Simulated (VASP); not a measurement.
# AlNi3 (P1) in VASP: single point with r2SCAN

Aim: the single point of AlNi3 with r2SCAN.

All numbers are computed with VASP 6.6.1; they aren't measurements. Logs are shortened: lines on timing, memory, paths and dates and some standing lists are left out, and cuts for length are marked.

### Step 1. The cell of the first run

The typed cell holds 4 atoms: a = 3.967 Å, b = 3.965 Å, c = 3.981 Å, α = 59.99°, β = 59.81°, γ = 59.86°.

### Step 2. Single point, r2SCAN (atoms moved at random and the cell strained at random)

POSCAR

```
AlNi3
1.0
    0.0091803197      2.8086990902      2.8014686452
    2.8035150590      0.0061289969      2.8045199680
    2.8105818206      2.8188171747     -0.0009377647
Al Ni
1 3
Direct
    0.5179937806      0.4754529908      0.4812022906
    0.2347094222      0.2129657574      0.2359009799
    0.0527018359     -0.0376585175      0.0301498793
    0.7728995969      0.7206613382      0.8016672262
```

INCAR.step1

```
SYSTEM = AlNi3
PREC = Accurate ; ENCUT = 520
ISMEAR = 0 ; SIGMA = 0.1
LREAL = .False. ; LASPH = .True.
NELM = 80 ; NBANDS = 24
GGA = PE ; ALGO = Normal
EDIFF = 1E-4 ; LWAVE = .True.
LCHARG = .False.
```

INCAR.step2

```
SYSTEM = AlNi3
PREC = Accurate ; ENCUT = 520
EDIFF = 1E-6 ; ISMEAR = 0
SIGMA = 0.1 ; LREAL = .False.
LASPH = .True. ; NELM = 80
ALGO = Normal ; ISIF = 2
LWAVE = .False. ; LCHARG = .False.
METAGGA = R2SCAN ; LMIXTAU = .True.
NBANDS = 24 ; ISTART = 1
```

KPOINTS

```
Automatic mesh
0
Gamma
  10 10 10
  0 0 0
```

Potentials or basis: VASP PAW PBE potentials, release 64 (Al, Ni).

Command:

```sh
cat potpaw_PBE.64/Al/POTCAR potpaw_PBE.64/Ni/POTCAR > POTCAR
cp INCAR.step1 INCAR
mpirun -np 1 vasp_std > vasp.out
cp INCAR.step2 INCAR
mpirun -np 1 vasp_std > vasp.out
```

OUTCAR:

```text
SYSTEM = AlNi3
   PREC = Accurate
   ENCUT = 520
   EDIFF = 1E-6
   ISMEAR = 0
   LREAL = .False.
   LASPH = .True.
   NELM = 80
   ISIF = 2
   METAGGA = R2SCAN
   ISTART = 1

 ion  position               nearest neighbor table
   1  0.518  0.475  0.481-   4 2.21   2 2.32   2 2.39   4 2.42   2 2.45   4 2.46   2 2.57   3 2.58
                             4 2.67   3 2.71   3 2.76   3 2.88   3 2.91   3 3.05
   2  0.235  0.213  0.236-   3 2.08   1 2.32   1 2.39   1 2.45   3 2.46   4 2.53   1 2.57   3 2.61
                             4 2.61   3 2.66   4 2.70   4 2.95   4 3.03
   3  0.053  0.962  0.030-   2 2.08   4 2.33   4 2.44   2 2.46   4 2.46   4 2.51   1 2.58   2 2.61
                             2 2.66   1 2.71   1 2.76   1 2.88   1 2.91   1 3.05
   4  0.773  0.721  0.802-   1 2.21   3 2.33   1 2.42   3 2.44   3 2.46   1 2.46   3 2.51   2 2.53
                             2 2.61   1 2.67   2 2.70   2 2.95   2 3.03

  LATTYP: Found a triclinic cell.
 ALAT       =     3.9670015664
 B/A-ratio  =     0.9996175526
 C/A-ratio  =     0.9988661435
 COS(alpha) =     0.0003545688
 COS(beta)  =     0.4959977987
 COS(gamma) =     0.5021730876

  Lattice vectors:

 A1 = (  -0.0091803197,  -2.8086990902,  -2.8014686452)
 A2 = (  -2.8035150590,  -0.0061289969,  -2.8045199680)
 A3 = (   2.8014015009,   0.0101180845,  -2.8024064099)

Analysis of symmetry for initial positions (statically):
=====================================================================
 Subroutine PRICEL returns:
 Original cell was already a primitive cell.

 Routine SETGRP: Setting up the symmetry group for a
 triclinic supercell.

 Subroutine GETGRP returns: Found  1 space group operations
 (whereof  1 operations were pure point group operations)
 out of a pool of  2 trial point group operations.

The static configuration has the point symmetry C_1 .

Analysis of symmetry for dynamics (positions and initial velocities):
=====================================================================
 Subroutine PRICEL returns:
 Original cell was already a primitive cell.

 Routine SETGRP: Setting up the symmetry group for a
 triclinic supercell.

 Subroutine GETGRP returns: Found  1 space group operations
 (whereof  1 operations were pure point group operations)
 out of a pool of  2 trial point group operations.

The dynamic configuration has the point symmetry C_1 .

 Subroutine INISYM returns: Found  1 space group operations
 (whereof  1 operations are pure point group operations),
 and found     1 'primitive' translations

----------------------------------------------------------------------------------------

                                     Primitive cell

  volume of cell :      44.1645

  direct lattice vectors                    reciprocal lattice vectors
     0.009180320  2.808699090  2.801468645    -0.178999642  0.178536081  0.178545330
     2.803515059  0.006128997  2.804519968     0.178864398 -0.178282565  0.178156571
     2.810581821  2.818817175 -0.000937765     0.177968219  0.177251142 -0.178291814

  length of vectors
     3.967001566  3.965484397  3.980590574     0.309506767  0.309058101  0.308023741

  position of ions in fractional coordinates (direct lattice)
     0.517993781  0.475452991  0.481202291
     0.234709422  0.212965757  0.235900980
     0.052701836  0.962341483  0.030149879
     0.772899597  0.720661338  0.801667226

  ion indices of the primitive-cell ions
   primitive index   ion index
                 1           1
                 2           2
                 3           3
                 4           4

----------------------------------------------------------------------------------------

 KPOINTS: Automatic mesh

Automatic generation of k-mesh.
 Grid dimensions read from file:
 generate k-points for:   10   10   10

 Generating k-lattice:

  Cartesian coordinates                     Fractional coordinates (reciprocal lattice)
    -0.017899964  0.017853608  0.017854533     0.100000000  0.000000000  0.000000000
     0.017886440 -0.017828257  0.017815657     0.000000000  0.100000000  0.000000000
     0.017796822  0.017725114 -0.017829181     0.000000000  0.000000000  0.100000000

  Length of vectors
     0.030950677  0.030905810  0.030802374

  Shift w.r.t. Gamma in fractional coordinates (k-lattice)
     0.000000000  0.000000000  0.000000000

 Subroutine IBZKPT returns following result:
 ===========================================

 Found    504 irreducible k-points:

 Following reciprocal coordinates:
            Coordinates               Weight
  0.000000  0.000000  0.000000      1.000000
  0.100000  0.000000 -0.000000      2.000000
  0.200000  0.000000 -0.000000      2.000000
  0.300000  0.000000 -0.000000      2.000000
  0.400000 -0.000000 -0.000000      2.000000
  0.500000  0.000000 -0.000000      1.000000
[... 16 lines left out ...]
 -0.400000  0.200000  0.000000      2.000000
 -0.300000  0.200000  0.000000      2.000000
 [... further k-points ...]
   k-points           NKPTS =    504   k-points in BZ     NKDIM =    504   number of bands    NBANDS=     24
   number of dos      NEDOS =    301   number of ions     NIONS =      4
   total plane-waves  NPLWV =  27000
   dimension x,y,z NGX =    30 NGY =   30 NGZ =   30
   dimension x,y,z NGXF=    60 NGYF=   60 NGZF=   60
   ions per type =               1   3
   NGX,Y,Z   is equivalent  to a cutoff of  12.57, 12.58, 12.53 a.u.
   NGXF,Y,Z  is equivalent  to a cutoff of  25.14, 25.15, 25.06 a.u.
 SYSTEM =  AlNi3
   PREC   = accura    normal or accurate (medium, high low for compatibility)
   ISTART =      1    job   : 0-new  1-cont  2-samecut
   ICHARG =      0    charge: 1-file 2-atom 10-const
   ISPIN  =      1    spin polarized calculation?
   LNONCOLLINEAR =      F non collinear calculations
   LSORBIT =      F    spin-orbit coupling
   LASPH  =      T    aspherical Exc in radial PAW
   ENCUT  =  520.0 eV  38.22 Ry    6.18 a.u.   7.38  7.37  7.40*2*pi/ulx,y,z
   NELM   =     80;   NELMIN=  2; NELMDL=  0     # of ELM steps
   EDIFF  = 0.1E-05   stopping-criterion for ELM
   LREAL  =      F    real-space projection
   EDIFFG = 0.1E-04   stopping-criterion for IOM
   NSW    =      0    number of steps for IOM
   IBRION =     -1    ionic relax: 0-MD 1-quasi-New 2-CG
   NFREE  =      0    steps in history (QN), initial steepest desc. (CG)
   ISIF   =      2    stress and relaxation
   ISYM   =      2    0-nonsym 1-usesym 2-fastsym
   POTIM  = 0.5000    time-step for ionic-motion
   TEBEG  =    0.0;   TEEND  =   0.0 temperature during run
   PSTRESS=    0.0 pullay stress
   NELECT =      33.0000    total number of electrons
   NUPDOWN=      -1.0000    fix difference up-down
   EMIN   =  10.00;   EMAX   =-10.00  energy-range for DOS
   EFERMI =   0.00;   METHOD = LEGACY
   ISMEAR =     0;   SIGMA  =   0.10  broadening in eV -4-tet -1-fermi 0-gaus
   EFERMI_NEDOS =   21; number of points for ismear=-14 and -15
   IALGO  =     38    algorithm
   IMIX   =      4    mixing-type and parameters
     AMIX     =   0.40;   BMIX     =  1.00
     AMIX_MAG =   1.60;   BMIX_MAG =  1.00
  volume/ion in A,a.u.               =      11.04        74.51
  Fermi-wavevector in a.u.,A,eV,Ry     =   1.485553  2.807289 30.026276  2.206869
  Thomas-Fermi vector in A             =   2.598951
   LORBIT       =      0    0 simple, 1 ext, 2 COOP (PROOUT), +10 PAW based schemes
   METAGGA = R2SCAN    functional components
   LHFCALC =     F    Hartree Fock is set to
   AEXX    =    0.0000 exact exchange contribution
   IVDW    =     0    specifies the selected vdW correction
   LEPSILON=     F    determine dielectric tensor
   LRPA    =     F    only Hartree local field effects (RPA)
 non-spin polarized calculation
 Gauss-broadening in eV      SIGMA  =   0.10
  energy-cutoff  :      520.00
  volume of cell :       44.16
 maximum number of plane-waves:      1243
 NGX is ok and might be reduce to    30

 number of electron      33.0000005 magnetization

 Free energy of the ion-electron system (eV)
  ---------------------------------------------------
  ext. energy  EPLUGINS =         0.00000000
  ---------------------------------------------------
  free energy    TOTEN  =       -43.28170370 eV

  energy without entropy =      -43.26792130  energy(sigma->0) =      -43.27481250

 E-fermi :   9.7360     XC(G=0): -13.8169

 val. band max:        9.7355167870   @ k =   0.5000   0.2000   0.1000
 cond. band min:       9.7361047794   @ k =  -0.1000   0.4000  -0.0000
 fundamental gap:      0.0005879924
 Fermi energy:         9.7360497160

 k-point     1 :       0.0000    0.0000    0.0000
  band No.  band energies     occupation
      1      -0.9121      2.00000
      2       5.6170      2.00000
      3       5.7596      2.00000
      4       6.0520      2.00000
      5       6.2136      2.00000
      6       6.2795      2.00000
[... 16 lines left out ...]
     23      17.7226      0.00000
     24      18.7359      0.00000

 k-point     2 :       0.1000    0.0000   -0.0000
  band No.  band energies     occupation
      1      -0.7559      2.00000
      2       5.5958      2.00000
      3       5.7454      2.00000
      4       6.0171      2.00000
      5       6.2622      2.00000
      6       6.3549      2.00000
[... 16 lines left out ...]
     23      18.0697      0.00000
     24      18.5861      0.00000

 k-point     3 :       0.2000    0.0000   -0.0000
  band No.  band energies     occupation
      1      -0.2936      2.00000
      2       5.4784      2.00000
      3       5.7521      2.00000
      4       5.8929      2.00000
      5       6.4043      2.00000
      6       6.5088      2.00000
[... 16 lines left out ...]
     23      18.1130      0.00000
     24      18.5919      0.00000
[... 514 lines left out ...]
 k-point    23 :      -0.4000    0.2000    0.0000
  band No.  band energies     occupation
      1       2.5608      2.00000
      2       3.5660      2.00000
      3       5.3906      2.00000
      4       5.9474      2.00000
      5       6.4073      2.00000
      6       6.7896      2.00000
[... 16 lines left out ...]
     23      20.5710      0.00000
     24      20.8198      0.00000

 k-point    24 :      -0.3000    0.2000    0.0000
  band No.  band energies     occupation
      1       1.5732      2.00000
      2       4.5097      2.00000
      3       5.5022      2.00000
      4       5.8916      2.00000
      5       6.3270      2.00000
      6       6.8046      2.00000
[... 16 lines left out ...]
     23      19.1404      0.00000
     24      19.9872      0.00000

 [... further k-points ...]

------------------------ aborting loop because EDIFF is reached ----------------------------------------

  FORCE on cell =-STRESS in cart. coord.  units (eV):
  Direction    XX          YY          ZZ          XY          YZ          ZX
  --------------------------------------------------------------------------------------
  -------------------------------------------------------------------------------------
  Total        2.6225269      2.4675609      2.3008918      1.1080507      1.2553975      0.7932761
  in kB       95.1386404     89.5168637     83.4705304     40.1972759     45.5426429     28.7780506
  external PRESSURE =      89.3753448 kB  Pullay stress =       0.0000000 kB

 VOLUME and BASIS-vectors are now :
 -----------------------------------------------------------------------------
  energy-cutoff  :      520.00
  volume of cell :       44.16
      direct lattice vectors                 reciprocal lattice vectors
     0.009180320  2.808699090  2.801468645    -0.178999642  0.178536081  0.178545330
     2.803515059  0.006128997  2.804519968     0.178864398 -0.178282565  0.178156571
     2.810581821  2.818817175 -0.000937765     0.177968219  0.177251142 -0.178291814

 POSITION                                       TOTAL-FORCE (eV/Angst)
 -----------------------------------------------------------------------------------
      2.69015      2.81422      2.78411         1.020320      0.985212     -0.967629
      1.26223      1.32550      1.25458         1.784849      2.342768      2.299406
      2.78316      0.23891      2.84652        -1.530293     -2.411720     -2.087185
      4.28063      4.43501      4.18561        -1.274876     -0.916259      0.755408
 -----------------------------------------------------------------------------------
    total drift:                                0.002210      0.002300     -0.001301

  FREE ENERGIE OF THE ION-ELECTRON SYSTEM (eV)
  ---------------------------------------------------
  free  energy   TOTEN  =       -43.2817036971 eV

  energy  without entropy=      -43.2679213023  energy(sigma->0) =      -43.27481250
```

It took 31 min on 1 thread of Intel Xeon Platinum 8375C at 2.90GHz (Ice Lake), shared host; peak memory 0.54 GiB.

Results:

| Property | Result |
| --- | --- |
| Free energy | -43.2817 eV |
| Pressure | 8.9 GPa |
| Largest force | 3.737 eV/Å |
| Band gap on the k mesh | zero (an odd number of electrons rules out a gap without spin polarisation) |

Forces on the atoms (eV/Å):
```
Al   1.020  0.985 -0.968
Ni   1.785  2.343  2.299
Ni  -1.530 -2.412 -2.087
Ni  -1.275 -0.916  0.755
```

Caveat: the cell differs from its parent crystal (atoms moved at random and the cell strained at random); the cell stands under pressure; the PAW data sets were made with another functional, which shifts forces and pressure a little.
